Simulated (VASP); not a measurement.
# C19O in VASP: single point with PBE

Aim: the single point of C19O with PBE.

Everything below comes from runs of VASP 6.6.1. Logs are shortened: lines on timing, memory, paths and dates and some standing lists are left out, and cuts for length are marked.

## Step 1: The cell of the first run

The cell holds a slab with vacuum, 20 atoms: a = 7.398 Å, b = 7.398 Å, c = 12.000 Å, α = 90.00°, β = 90.00°, γ = 120.00°.

## Step 2: Single point, PBE

Contents of INCAR:

```
SYSTEM = C19O
PREC = Accurate
ENCUT = 1000
EDIFF = 1E-6
ISMEAR = 0
SIGMA = 0.02
LREAL = Auto
LASPH = .True.
NELM = 120
ALGO = Normal
ISIF = 2
LWAVE = .False.
LCHARG = .False.
GGA = PE
NBANDS = 57
GGA_COMPAT = .False.
NELMDL = -8
```

Contents of KPOINTS:

```
regular mesh
0
Gamma
  2 2 1
  0 0 0
```

Contents of POSCAR:

```
C19O
1.0
    7.3980000000      0.0000000000      0.0000000000
   -3.6990000000      6.4068560000      0.0000000000
    0.0000000000      0.0000000000     12.0000000000
C O
19 1
Direct
    0.0209383284      0.0219307255      0.0626927500
    0.2445551148      0.1337439143      0.0627667500
    0.0210053448      0.3572942798      0.0622619167
    0.2445225921      0.4690632972      0.0625844167
    0.0229851775      0.6905834937      0.0624050833
    0.2424907095      0.8003090752      0.0626555833
    0.3543161352      0.0239455983      0.0628240000
    0.5778260511      0.1357121184      0.0627843333
    0.3563211229      0.3572561956      0.0627569167
    0.5758385139      0.4670387472      0.0627470833
    0.3542591017      0.6885706499      0.0627690833
    0.5778745957      0.8003615190      0.0628837500
    0.6896498586      0.0238898767      0.0627806667
    0.9091983141      0.1336750818      0.0625546667
    0.6875960915      0.3552700420      0.0625840833
    0.9112490405      0.4671085163      0.0622600000
    0.6876405466      0.6906246995      0.0627676667
    0.9111579619      0.8023699924      0.0626338333
   -0.0110104913      0.4779373846      0.3459725833
   -0.0486463903      0.3129161948      0.3665922500
```

Potentials or basis: VASP PAW PBE potentials, release 64 (C_h, O_h).

On the command line:

```console
$ cat potpaw_PBE.64/C_h/POTCAR potpaw_PBE.64/O_h/POTCAR > POTCAR
$ mpirun -np 1 vasp_std > vasp.out
```

OUTCAR:

```text
SYSTEM = C19O
   PREC = Accurate
   ENCUT = 1000
   EDIFF = 1E-6
   ISMEAR = 0
   LREAL = Auto
   LASPH = .True.
   NELM = 120
   ISIF = 2
   GGA = PE
   NELMDL = -8

 ion  position               nearest neighbor table
   1  0.021  0.022  0.063-  18 1.41  14 1.43   2 1.43
   2  0.245  0.134  0.063-   7 1.41   9 1.43   1 1.43
   3  0.021  0.357  0.062-  16 1.41   4 1.43  14 1.43
   4  0.245  0.469  0.063-  11 1.41   3 1.43   9 1.43
   5  0.023  0.691  0.062-   6 1.41  16 1.43  18 1.43
   6  0.242  0.800  0.063-   5 1.41  11 1.43   7 1.43
[... 10 lines left out ...]
  17  0.688  0.691  0.063-  12 1.41  18 1.43  10 1.43
  18  0.911  0.802  0.063-   1 1.41  17 1.43   5 1.43
  19  0.989  0.478  0.346-  20 1.14
  20  0.951  0.313  0.367-  19 1.14

  LATTYP: Found a hexagonal cell.
 ALAT       =     7.3980000000
 C/A-ratio  =     1.6220600162

  Lattice vectors:

 A1 = (   7.3980000000,   0.0000000000,   0.0000000000)
 A2 = (  -3.6990000000,   6.4068560000,   0.0000000000)
 A3 = (   0.0000000000,   0.0000000000,  12.0000000000)

Analysis of symmetry for initial positions (statically):
=====================================================================
 Subroutine PRICEL returns:
 Original cell was already a primitive cell.

 Routine SETGRP: Setting up the symmetry group for a
 hexagonal supercell.

 Subroutine GETGRP returns: Found  1 space group operations
 (whereof  1 operations were pure point group operations)
 out of a pool of 24 trial point group operations.

The static configuration has the point symmetry C_1 .

Analysis of symmetry for dynamics (positions and initial velocities):
=====================================================================
 Subroutine PRICEL returns:
 Original cell was already a primitive cell.

 Routine SETGRP: Setting up the symmetry group for a
 hexagonal supercell.

 Subroutine GETGRP returns: Found  1 space group operations
 (whereof  1 operations were pure point group operations)
 out of a pool of 24 trial point group operations.

The dynamic configuration has the point symmetry C_1 .

 Subroutine INISYM returns: Found  1 space group operations
 (whereof  1 operations are pure point group operations),
 and found     1 'primitive' translations

----------------------------------------------------------------------------------------

                                     Primitive cell

  volume of cell :     568.7750

  direct lattice vectors                    reciprocal lattice vectors
     7.398000000  0.000000000  0.000000000     0.135171668  0.078041398  0.000000000
    -3.699000000  6.406856000  0.000000000     0.000000000  0.156082796  0.000000000
     0.000000000  0.000000000 12.000000000     0.000000000  0.000000000  0.083333333

  length of vectors
     7.398000000  7.398000054 12.000000000     0.156082797  0.156082796  0.083333333

  position of ions in fractional coordinates (direct lattice)
     0.020938328  0.021930725  0.062692750
     0.244555115  0.133743914  0.062766750
     0.021005345  0.357294280  0.062261917
     0.244522592  0.469063297  0.062584417
     0.022985177  0.690583494  0.062405083
     0.242490709  0.800309075  0.062655583
[... 12 lines left out ...]
     0.988989509  0.477937385  0.345972583
     0.951353610  0.312916195  0.366592250

  ion indices of the primitive-cell ions
   primitive index   ion index
                 1           1
                 2           2
                 3           3
                 4           4
                 5           5
                 6           6
[... 12 lines left out ...]
                19          19
                20          20

----------------------------------------------------------------------------------------

 KPOINTS: regular mesh

Automatic generation of k-mesh.
 Grid dimensions read from file:
 generate k-points for:    2    2    1

 Generating k-lattice:

  Cartesian coordinates                     Fractional coordinates (reciprocal lattice)
     0.067585834  0.039020699  0.000000000     0.500000000  0.000000000  0.000000000
     0.000000000  0.078041398  0.000000000     0.000000000  0.500000000  0.000000000
     0.000000000  0.000000000  0.083333333     0.000000000  0.000000000  1.000000000

  Length of vectors
     0.078041399  0.078041398  0.083333333

  Shift w.r.t. Gamma in fractional coordinates (k-lattice)
     0.000000000  0.000000000  0.000000000

 Subroutine IBZKPT returns following result:
 ===========================================

 Found      4 irreducible k-points:

 Following reciprocal coordinates:
            Coordinates               Weight
  0.000000  0.000000  0.000000      1.000000
  0.500000  0.000000  0.000000      1.000000
  0.000000  0.500000  0.000000      1.000000
  0.500000  0.500000  0.000000      1.000000
   k-points           NKPTS =      4   k-points in BZ     NKDIM =      4   number of bands    NBANDS=     57
   number of dos      NEDOS =    301   number of ions     NIONS =     20
   total plane-waves  NPLWV = 806400
   dimension x,y,z NGX =    80 NGY =   80 NGZ =  126
   dimension x,y,z NGXF=   160 NGYF=  160 NGZF=  252
   ions per type =              19   1
   NGX,Y,Z   is equivalent  to a cutoff of  17.98, 17.98, 17.46 a.u.
   NGXF,Y,Z  is equivalent  to a cutoff of  35.95, 35.95, 34.91 a.u.
 SYSTEM =  C19O
   PREC   = accura    normal or accurate (medium, high low for compatibility)
   ISTART =      0    job   : 0-new  1-cont  2-samecut
   ICHARG =      2    charge: 1-file 2-atom 10-const
   ISPIN  =      1    spin polarized calculation?
   LNONCOLLINEAR =      F non collinear calculations
   LSORBIT =      F    spin-orbit coupling
   LASPH  =      T    aspherical Exc in radial PAW
   ENCUT  = 1000.0 eV  73.50 Ry    8.57 a.u.  19.08 19.08 30.94*2*pi/ulx,y,z
   NELM   =    120;   NELMIN=  2; NELMDL= -8     # of ELM steps
   EDIFF  = 0.1E-05   stopping-criterion for ELM
   LREAL  =      T    real-space projection
   EDIFFG = 0.1E-04   stopping-criterion for IOM
   NSW    =      0    number of steps for IOM
   IBRION =     -1    ionic relax: 0-MD 1-quasi-New 2-CG
   NFREE  =      0    steps in history (QN), initial steepest desc. (CG)
   ISIF   =      2    stress and relaxation
   ISYM   =      2    0-nonsym 1-usesym 2-fastsym
   POTIM  = 0.5000    time-step for ionic-motion
   TEBEG  =    0.0;   TEEND  =   0.0 temperature during run
   PSTRESS=    0.0 pullay stress
   NELECT =      82.0000    total number of electrons
   NUPDOWN=      -1.0000    fix difference up-down
   EMIN   =  10.00;   EMAX   =-10.00  energy-range for DOS
   EFERMI =   0.00;   METHOD = LEGACY
   ISMEAR =     0;   SIGMA  =   0.02  broadening in eV -4-tet -1-fermi 0-gaus
   EFERMI_NEDOS =   21; number of points for ismear=-14 and -15
   IALGO  =     38    algorithm
   IMIX   =      4    mixing-type and parameters
     AMIX     =   0.40;   BMIX     =  1.00
     AMIX_MAG =   1.60;   BMIX_MAG =  1.00
  volume/ion in A,a.u.               =      28.44       191.91
  Fermi-wavevector in a.u.,A,eV,Ry     =   0.858419  1.622176 10.025902  0.736883
  Thomas-Fermi vector in A             =   1.975621
   LORBIT       =      0    0 simple, 1 ext, 2 COOP (PROOUT), +10 PAW based schemes
   GGA     = PE    functional components
   LHFCALC =     F    Hartree Fock is set to
   AEXX    =    0.0000 exact exchange contribution
   IVDW    =     0    specifies the selected vdW correction
   LEPSILON=     F    determine dielectric tensor
   LRPA    =     F    only Hartree local field effects (RPA)
 non-spin polarized calculation
 Gauss-broadening in eV      SIGMA  =   0.02
  energy-cutoff  :     1000.00
  volume of cell :      568.78
 maximum number of plane-waves:     40810
 NGX is ok and might be reduce to    80

 number of electron      82.0000001 magnetization

 Free energy of the ion-electron system (eV)
  ---------------------------------------------------
  ext. energy  EPLUGINS =         0.00000000
  ---------------------------------------------------
  free energy    TOTEN  =      -180.88339046 eV

  energy without entropy =     -180.88339046  energy(sigma->0) =     -180.88339046

 E-fermi :  -1.2397     XC(G=0):  -4.2526

 val. band max:       -1.3419661858   @ k =   0.0000   0.0000   0.0000
 cond. band min:      -1.1292797969   @ k =   0.0000   0.0000   0.0000
 fundamental gap:      0.2126863889
 Fermi energy:        -1.2396986890

 k-point     1 :       0.0000    0.0000    0.0000
  band No.  band energies     occupation
      1     -26.1751      2.00000
      2     -20.7630      2.00000
      3     -18.2250      2.00000
      4     -18.2228      2.00000
      5     -18.2206      2.00000
      6     -18.2147      2.00000
[... 45 lines left out ...]
     52       3.7263      0.00000
     53       3.7317      0.00000

 k-point     2 :       0.5000    0.0000    0.0000
  band No.  band energies     occupation
      1     -26.1751      2.00000
      2     -20.1098      2.00000
      3     -20.1087      2.00000
      4     -18.8596      2.00000
      5     -18.7747      2.00000
      6     -16.3712      2.00000
[... 45 lines left out ...]
     52       4.1758      0.00000
     53       4.2718      0.00000

 k-point     3 :       0.0000    0.5000    0.0000
  band No.  band energies     occupation
      1     -26.1751      2.00000
      2     -20.1128      2.00000
      3     -20.1056      2.00000
      4     -18.8590      2.00000
      5     -18.7753      2.00000
      6     -16.3710      2.00000
[... 45 lines left out ...]
     52       3.9945      0.00000
     53       4.3752      0.00000

 k-point     4 :       0.5000    0.5000    0.0000
  band No.  band energies     occupation
      1     -26.1751      2.00000
      2     -20.1118      2.00000
      3     -20.1067      2.00000
      4     -18.8582      2.00000
      5     -18.7761      2.00000
      6     -16.3699      2.00000
[... 45 lines left out ...]
     52       4.0761      0.00000
     53       4.3655      0.00000
 [bands above 53 left out]

------------------------ aborting loop because EDIFF is reached ----------------------------------------

  FORCE on cell =-STRESS in cart. coord.  units (eV):
  Direction    XX          YY          ZZ          XY          YZ          ZX
  --------------------------------------------------------------------------------------
  -------------------------------------------------------------------------------------
  Total        0.8013457      0.8281540      0.0649069     -0.0195058     -0.0225571      0.0061398
  in kB        2.2573035      2.3328197      0.1828356     -0.0549458     -0.0635410      0.0172951
  external PRESSURE =       1.5909863 kB  Pullay stress =       0.0000000 kB

 VOLUME and BASIS-vectors are now :
 -----------------------------------------------------------------------------
  energy-cutoff  :     1000.00
  volume of cell :      568.78
      direct lattice vectors                 reciprocal lattice vectors
     7.398000000  0.000000000  0.000000000     0.135171668  0.078041398  0.000000000
    -3.699000000  6.406856000  0.000000000     0.000000000  0.156082796  0.000000000
     0.000000000  0.000000000 12.000000000     0.000000000  0.000000000  0.083333333

 POSITION                                       TOTAL-FORCE (eV/Angst)
 -----------------------------------------------------------------------------------
      0.07378      0.14051      0.75231         0.004628     -0.010885     -0.002234
      1.31450      0.85688      0.75320         0.006160     -0.005595     -0.003391
     -1.16623      2.28913      0.74714        -0.001628     -0.001659     -0.001652
      0.07391      3.00522      0.75101        -0.005297     -0.006068     -0.001616
     -2.38442      4.42447      0.74886        -0.002869      0.010856     -0.002664
     -1.16640      5.12747      0.75187        -0.005030      0.006947     -0.003150
[... 12 lines left out ...]
      5.54865      3.06208      4.15167        -0.007671      0.032031      0.018698
      5.88064      2.00481      4.39911         0.008396     -0.036589      0.025995
 -----------------------------------------------------------------------------------
    total drift:                               -0.003355      0.000012      0.001198

  FREE ENERGIE OF THE ION-ELECTRON SYSTEM (eV)
  ---------------------------------------------------
  free  energy   TOTEN  =      -180.8833904561 eV

  energy  without entropy=     -180.8833904561  energy(sigma->0) =     -180.88339046
```

Wall time 18 min (1 thread of Intel Xeon Platinum 8259CL at 2.50GHz (Skylake/Cascade Lake), shared host); peak memory 1.5 GiB.

Results:

* Free energy: -180.8834 eV
* Largest force: 0.046 eV/Å
* Band gap on the k mesh: 0.21 eV

Forces in eV/Å, atoms in the order of the input:
```
C    0.005 -0.011 -0.002
C    0.006 -0.006 -0.003
C   -0.002 -0.002 -0.002
C   -0.005 -0.006 -0.002
C   -0.003  0.011 -0.003
C   -0.005  0.007 -0.003
C   -0.007 -0.001 -0.003
C    0.000  0.002 -0.003
C    0.003 -0.009 -0.003
C    0.009 -0.009 -0.003
C   -0.005  0.010 -0.002
C   -0.002  0.014 -0.004
C    0.000 -0.002 -0.003
C   -0.004 -0.002 -0.002
C   -0.002 -0.002 -0.002
C   -0.004 -0.004 -0.001
C    0.010  0.008 -0.003
C    0.005  0.006 -0.001
C   -0.008  0.032  0.019
O    0.008 -0.037  0.026
```

Caveat: the k points lie up to 0.49 Å⁻¹ apart; there is no dipole correction, which matters where the two faces differ.
